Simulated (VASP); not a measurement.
# K (Im-3m) in VASP: notebook

Runs on K. Level: LDA. Tasks: relaxation of cell and atoms.

Everything below comes from runs of VASP 6.6.1. Logs are shortened: lines on timing, memory, paths and dates and some standing lists are left out, and cuts for length are marked.

### Step 1. The cell of the first run

Symmetry: Im-3m, No. 229, cubic system. The conventional cell has a = 5.236 Å, b = 5.236 Å, c = 5.236 Å, α = 90.00°, β = 90.00°, γ = 90.00°.

### Step 2. Relaxation of cell and atoms, LDA

File INCAR:

```
SYSTEM = K
  PREC = Accurate
  ENCUT = 500
  EDIFF = 1E-7
  ISMEAR = 0
  SIGMA = 0.1
  LREAL = .False.
  LASPH = .True.
  NELM = 120
  ALGO = Normal
  ISIF = 3
  LWAVE = .False.
  LCHARG = .False.
  GGA = CA
  IBRION = 2
  NSW = 100
  EDIFFG = -0.002
  GGA_COMPAT = .False.
  NELMIN = 4
```

File KPOINTS:

```
regular mesh
0
Gamma
  10 10 10
  0 0 0
```

File POSCAR:

```
K
1.0
   -2.6180000000      2.6180000000      2.6180000000
    2.6180000000     -2.6180000000      2.6180000000
    2.6180000000      2.6180000000     -2.6180000000
K
1
Direct
    0.0000000000      0.0000000000      0.0000000000
```

Potentials or basis: VASP PAW LDA potentials, release 64 (K_sv).

Started as:

```sh
> cat potpaw_LDA.64/K_sv/POTCAR > POTCAR
> mpirun -np 1 vasp_std > vasp.out
```

OUTCAR:

```text
SYSTEM = K
   PREC = Accurate
   ENCUT = 500
   EDIFF = 1E-7
   ISMEAR = 0
   LREAL = .False.
   LASPH = .True.
   NELM = 120
   ISIF = 3
   GGA = CA
   IBRION = 2
   NSW = 100
   EDIFFG = -0.002
   NELMIN = 4

 ion  position               nearest neighbor table
   1  0.000  0.000  0.000-

  LATTYP: Found a body centered cubic cell.
 ALAT       =     5.2360000000

  Lattice vectors:

 A1 = (  -2.6180000000,   2.6180000000,   2.6180000000)
 A2 = (   2.6180000000,  -2.6180000000,   2.6180000000)
 A3 = (   2.6180000000,   2.6180000000,  -2.6180000000)

Analysis of symmetry for initial positions (statically):
=====================================================================
 Subroutine PRICEL returns:
 Original cell was already a primitive cell.

 Routine SETGRP: Setting up the symmetry group for a
 body centered cubic supercell.

 Subroutine GETGRP returns: Found 48 space group operations
 (whereof 48 operations were pure point group operations)
 out of a pool of 48 trial point group operations.

The static configuration has the point symmetry O_h .

Analysis of symmetry for dynamics (positions and initial velocities):
=====================================================================
 Subroutine PRICEL returns:
 Original cell was already a primitive cell.

 Routine SETGRP: Setting up the symmetry group for a
 body centered cubic supercell.

 Subroutine GETGRP returns: Found 48 space group operations
 (whereof 48 operations were pure point group operations)
 out of a pool of 48 trial point group operations.

The dynamic configuration has the point symmetry O_h .

 Subroutine INISYM returns: Found 48 space group operations
 (whereof 48 operations are pure point group operations),
 and found     1 'primitive' translations

----------------------------------------------------------------------------------------

                                     Primitive cell

  volume of cell :      71.7743

  direct lattice vectors                    reciprocal lattice vectors
    -2.618000000  2.618000000  2.618000000     0.000000000  0.190985485  0.190985485
     2.618000000 -2.618000000  2.618000000     0.190985485  0.000000000  0.190985485
     2.618000000  2.618000000 -2.618000000     0.190985485  0.190985485  0.000000000

  length of vectors
     4.534509014  4.534509014  4.534509014     0.270094263  0.270094263  0.270094263

  position of ions in fractional coordinates (direct lattice)
     0.000000000  0.000000000  0.000000000

  ion indices of the primitive-cell ions
   primitive index   ion index
                 1           1

----------------------------------------------------------------------------------------

 KPOINTS: regular mesh

Automatic generation of k-mesh.
 Grid dimensions read from file:
 generate k-points for:   10   10   10

 Generating k-lattice:

  Cartesian coordinates                     Fractional coordinates (reciprocal lattice)
     0.000000000  0.019098549  0.019098549     0.100000000  0.000000000  0.000000000
     0.019098549  0.000000000  0.019098549     0.000000000  0.100000000  0.000000000
     0.019098549  0.019098549  0.000000000     0.000000000  0.000000000  0.100000000

  Length of vectors
     0.027009426  0.027009426  0.027009426

  Shift w.r.t. Gamma in fractional coordinates (k-lattice)
     0.000000000  0.000000000  0.000000000

 Subroutine IBZKPT returns following result:
 ===========================================

 Found     47 irreducible k-points:

 Following reciprocal coordinates:
            Coordinates               Weight
  0.000000  0.000000  0.000000      1.000000
  0.100000  0.000000  0.000000     12.000000
  0.200000  0.000000  0.000000     12.000000
  0.300000  0.000000  0.000000     12.000000
  0.400000  0.000000  0.000000     12.000000
  0.500000  0.000000  0.000000      6.000000
[... 16 lines left out ...]
  0.300000  0.300000  0.100000      8.000000
 -0.300000  0.300000  0.100000     24.000000
 [... further k-points ...]
   k-points           NKPTS =     47   k-points in BZ     NKDIM =     47   number of bands    NBANDS=      8
   number of dos      NEDOS =    301   number of ions     NIONS =      1
   total plane-waves  NPLWV =  46656
   dimension x,y,z NGX =    36 NGY =   36 NGZ =   36
   dimension x,y,z NGXF=    72 NGYF=   72 NGZF=   72
   ions per type =               1
   NGX,Y,Z   is equivalent  to a cutoff of  13.20, 13.20, 13.20 a.u.
   NGXF,Y,Z  is equivalent  to a cutoff of  26.40, 26.40, 26.40 a.u.
 SYSTEM =  K
   PREC   = accura    normal or accurate (medium, high low for compatibility)
   ISTART =      0    job   : 0-new  1-cont  2-samecut
   ICHARG =      2    charge: 1-file 2-atom 10-const
   ISPIN  =      1    spin polarized calculation?
   LNONCOLLINEAR =      F non collinear calculations
   LSORBIT =      F    spin-orbit coupling
   LASPH  =      T    aspherical Exc in radial PAW
   ENCUT  =  500.0 eV  36.75 Ry    6.06 a.u.   8.27  8.27  8.27*2*pi/ulx,y,z
   NELM   =    120;   NELMIN=  4; NELMDL= -5     # of ELM steps
   EDIFF  = 0.1E-06   stopping-criterion for ELM
   LREAL  =      F    real-space projection
   EDIFFG = -.2E-02   stopping-criterion for IOM
   NSW    =    100    number of steps for IOM
   IBRION =      2    ionic relax: 0-MD 1-quasi-New 2-CG
   NFREE  =      1    steps in history (QN), initial steepest desc. (CG)
   ISIF   =      3    stress and relaxation
   ISYM   =      2    0-nonsym 1-usesym 2-fastsym
   POTIM  = 0.5000    time-step for ionic-motion
   TEBEG  =    0.0;   TEEND  =   0.0 temperature during run
   PSTRESS=    0.0 pullay stress
   NELECT =       9.0000    total number of electrons
   NUPDOWN=      -1.0000    fix difference up-down
   EMIN   =  10.00;   EMAX   =-10.00  energy-range for DOS
   EFERMI =   0.00;   METHOD = LEGACY
   ISMEAR =     0;   SIGMA  =   0.10  broadening in eV -4-tet -1-fermi 0-gaus
   EFERMI_NEDOS =   21; number of points for ismear=-14 and -15
   IALGO  =     38    algorithm
   IMIX   =      4    mixing-type and parameters
     AMIX     =   0.40;   BMIX     =  1.00
     AMIX_MAG =   1.60;   BMIX_MAG =  1.00
  volume/ion in A,a.u.               =      71.77       484.36
  Fermi-wavevector in a.u.,A,eV,Ry     =   0.819406  1.548454  9.135317  0.671427
  Thomas-Fermi vector in A             =   1.930206
   LORBIT       =      0    0 simple, 1 ext, 2 COOP (PROOUT), +10 PAW based schemes
   GGA     = CA    functional components
   LHFCALC =     F    Hartree Fock is set to
   AEXX    =    0.0000 exact exchange contribution
   IVDW    =     0    specifies the selected vdW correction
   LEPSILON=     F    determine dielectric tensor
   LRPA    =     F    only Hartree local field effects (RPA)
 conjugate gradient relaxation of ions
 non-spin polarized calculation
 Gauss-broadening in eV      SIGMA  =   0.10
  energy-cutoff  :      500.00
  volume of cell :       71.77
 maximum number of plane-waves:      1878
 NGX is ok and might be reduce to    36

--------------------------------------- Ionic step        1  -------------------------------------------

 number of electron       9.0000001 magnetization

 Free energy of the ion-electron system (eV)
  ---------------------------------------------------
  ext. energy  EPLUGINS =         0.00000000
  ---------------------------------------------------
  free energy    TOTEN  =        -1.15349133 eV

  energy without entropy =       -1.14822550  energy(sigma->0) =       -1.15085842

------------------------ aborting loop because EDIFF is reached ----------------------------------------

  FORCE on cell =-STRESS in cart. coord.  units (eV):
  Direction    XX          YY          ZZ          XY          YZ          ZX
  --------------------------------------------------------------------------------------
  -------------------------------------------------------------------------------------
  Total       -0.1867844     -0.1867844     -0.1867844      0.0000000      0.0000000      0.0000000
  in kB       -4.1694839     -4.1694839     -4.1694839      0.0000000      0.0000000      0.0000000
  external PRESSURE =      -4.1694839 kB  Pullay stress =       0.0000000 kB

 VOLUME and BASIS-vectors are now :
 -----------------------------------------------------------------------------
  energy-cutoff  :      500.00
  volume of cell :       71.77
      direct lattice vectors                 reciprocal lattice vectors
    -2.618000000  2.618000000  2.618000000     0.000000000  0.190985485  0.190985485
     2.618000000 -2.618000000  2.618000000     0.190985485  0.000000000  0.190985485
     2.618000000  2.618000000 -2.618000000     0.190985485  0.190985485  0.000000000
[... 36 lines left out ...]
 POSITION                                       TOTAL-FORCE (eV/Angst)
 -----------------------------------------------------------------------------------
      0.00000      0.00000      0.00000        -0.000000      0.000000     -0.000000
 -----------------------------------------------------------------------------------
    total drift:                               -0.000000      0.000000      0.000000

  FREE ENERGIE OF THE ION-ELECTRON SYSTEM (eV)
  ---------------------------------------------------
  free  energy   TOTEN  =        -1.1580033793 eV

  energy  without entropy=       -1.1527654880  energy(sigma->0) =       -1.15538443

--------------------------------------- Ionic step        3  -------------------------------------------

 number of electron       9.0000001 magnetization

 E-fermi :  -0.0040     XC(G=0):  -6.2272

 val. band max:       -0.0114763805   @ k =   0.3000   0.2000  -0.0000
 cond. band min:       0.0880131487   @ k =  -0.4000   0.4000   0.2000
 fundamental gap:      0.0994895292
 Fermi energy:        -0.0039874633

 k-point     1 :       0.0000    0.0000    0.0000
  band No.  band energies     occupation
      1     -31.7475      2.00000
      2     -15.4146      2.00000
      3     -15.4146      2.00000
      4     -15.4146      2.00000
      5      -2.3676      2.00000
      6       4.2749      0.00000
      7       4.2749      0.00000
      8       4.2749      0.00000

 k-point     2 :       0.1000    0.0000    0.0000
  band No.  band energies     occupation
      1     -31.7467      2.00000
      2     -15.4256      2.00000
      3     -15.4181      2.00000
      4     -15.4146      2.00000
      5      -2.2279      2.00000
      6       4.0939      0.00000
      7       4.1154      0.00000
      8       4.3926      0.00000
[... 264 lines left out ...]
 POSITION                                       TOTAL-FORCE (eV/Angst)
 -----------------------------------------------------------------------------------
      0.00000      0.00000      0.00000        -0.000000      0.000000     -0.000000
 -----------------------------------------------------------------------------------
    total drift:                               -0.000000      0.000000      0.000000

  FREE ENERGIE OF THE ION-ELECTRON SYSTEM (eV)
  ---------------------------------------------------
  free  energy   TOTEN  =        -1.1644712762 eV

  energy  without entropy=       -1.1593012009  energy(sigma->0) =       -1.16188624

--------------------------------------- Ionic step        4  -------------------------------------------

 number of electron       9.0000001 magnetization

 Free energy of the ion-electron system (eV)
  ---------------------------------------------------
  ext. energy  EPLUGINS =         0.00000000
  ---------------------------------------------------
  free energy    TOTEN  =        -1.16448189 eV

  energy without entropy =       -1.15931438  energy(sigma->0) =       -1.16189814

 E-fermi :   0.0058     XC(G=0):  -6.2382

 val. band max:       -0.0015880296   @ k =   0.3000   0.2000  -0.0000
 cond. band min:       0.0979210130   @ k =  -0.4000   0.4000   0.2000
 fundamental gap:      0.0995090427
 Fermi energy:         0.0058446468

 k-point     1 :       0.0000    0.0000    0.0000
  band No.  band energies     occupation
      1     -31.7358      2.00000
      2     -15.4024      2.00000
      3     -15.4024      2.00000
      4     -15.4024      2.00000
      5      -2.3639      2.00000
      6       4.2881      0.00000
      7       4.2881      0.00000
      8       4.2881      0.00000

 k-point     2 :       0.1000    0.0000    0.0000
  band No.  band energies     occupation
      1     -31.7350      2.00000
      2     -15.4136      2.00000
      3     -15.4060      2.00000
      4     -15.4024      2.00000
      5      -2.2237      2.00000
      6       4.1070      0.00000
      7       4.1282      0.00000
      8       4.4064      0.00000
[... 264 lines left out ...]
 POSITION                                       TOTAL-FORCE (eV/Angst)
 -----------------------------------------------------------------------------------
      0.00000      0.00000      0.00000        -0.000000      0.000000      0.000000
 -----------------------------------------------------------------------------------
    total drift:                               -0.000000      0.000000      0.000000

  FREE ENERGIE OF THE ION-ELECTRON SYSTEM (eV)
  ---------------------------------------------------
  free  energy   TOTEN  =        -1.1644818941 eV

  energy  without entropy=       -1.1593143767  energy(sigma->0) =       -1.16189814

 reached required accuracy - stopping structural energy minimisation
```

It took 74 s on 1 thread of Intel Xeon 8481C, shared host; peak memory 0.19 GiB.

Results:

| Property | Result |
| --- | --- |
| Free energy | -1.1645 eV |
| Relaxed volume | 64.03 Å³/atom |
| Relaxed cell | a = 4.365 Å, b = 4.365 Å, c = 4.365 Å, α = 109.47°, β = 109.47°, γ = 109.47° |
| Space group after relaxing (to 0.1 Å) | Im-3m (No. 229) |
| Energy gained by relaxing | 11.0 meV/atom |
| Ionic steps | 4 |
| Pressure after relaxing | 0.0 GPa |
| Band gap on the k mesh | zero (an odd number of electrons rules out a gap without spin polarisation) |

Step by step:
```tsv
step	energy change (eV)	largest force (eV/Å)	pressure (GPa)	volume (Å³)
1	0.0000	0.0000	-0.42	71.77
2	-0.0045	0.0000	-0.34	69.85
3	-0.0110	0.0000	-0.02	64.29
4	-0.0110	0.0000	0.00	64.03
```

Final structure:
```
K
1.0
    -2.52027    2.52027    2.52027
     2.52027   -2.52027    2.52027
     2.52027    2.52027   -2.52027
K
1
Direct
  0.00000 0.00000 0.00000
```

LDA usually gives volumes a few per cent too small. Zero-point motion and thermal expansion aren't in these numbers.

### Step 3. Relaxation of cell and atoms, LDA

This run uses another cell than the first one, of 64.44 Å³/atom.

File INCAR:

```
SYSTEM = K
PREC = Accurate ; ENCUT = 500
EDIFF = 1E-7 ; ISMEAR = 0
SIGMA = 0.1 ; LREAL = .False.
LASPH = .True. ; NELM = 120
ALGO = Normal ; ISIF = 3
LWAVE = .False. ; LCHARG = .False.
GGA = CA ; IBRION = 2
NSW = 100 ; EDIFFG = -0.002
GGA_COMPAT = .False. ; NELMIN = 4
```

KPOINTS is that of step 2.

File POSCAR:

```
K
1.0
   -2.5255769777      2.5255769777      2.5255769777
    2.5255769777     -2.5255769777      2.5255769777
    2.5255769777      2.5255769777     -2.5255769777
K
1
Direct
    0.0000000000      0.0000000000      0.0000000000
```

Potentials or basis: VASP PAW LDA potentials, release 64 (K_sv).

Started as:

```sh
> cat potpaw_LDA.64/K_sv/POTCAR > POTCAR
> mpirun -np 1 vasp_std > vasp.out
```

It took 20 s on 1 thread of Intel Xeon 8481C, shared host; peak memory 0.16 GiB.

Results (log left out):

* Free energy: -1.1639 eV
* Relaxed volume: 64.12 Å³/atom
* Relaxed cell: a = 4.367 Å, b = 4.367 Å, c = 4.367 Å, α = 109.47°, β = 109.47°, γ = 109.47°
* Space group after relaxing (to 0.1 Å): Im-3m (No. 229)
* Energy gained by relaxing: 0.0 meV/atom
* Ionic steps: 3
* Pressure after relaxing: 0.0 GPa
* Band gap on the k mesh: zero (an odd number of electrons rules out a gap without spin polarisation)

Final structure:
```
CELL_PARAMETERS angstrom
-2.52136 2.52136 2.52136
2.52136 -2.52136 2.52136
2.52136 2.52136 -2.52136
ATOMIC_POSITIONS crystal
K 0.00000 0.00000 0.00000
```

Levels at points of the mesh, in eV from the Fermi level:
```
           k point  band 1  band 2  band 3  band 4  band 5  band 6  band 7  band 8
(0.00, 0.00, 0.00)  -31.74  -15.41  -15.41  -15.41   -2.37    4.28    4.28    4.28
(0.50, 0.00, 0.00)  -31.73  -15.52  -15.45  -15.41    0.39    0.81    3.11    5.02
(0.50, 0.50, 0.50)  -31.73  -15.49  -15.49  -15.49    1.59    1.59    3.84    3.84
```

LDA usually gives volumes a few per cent too small. Zero-point motion and thermal expansion aren't in these numbers.

The gap in the log of VASP goes by the Fermi energy; the results here count the filled bands.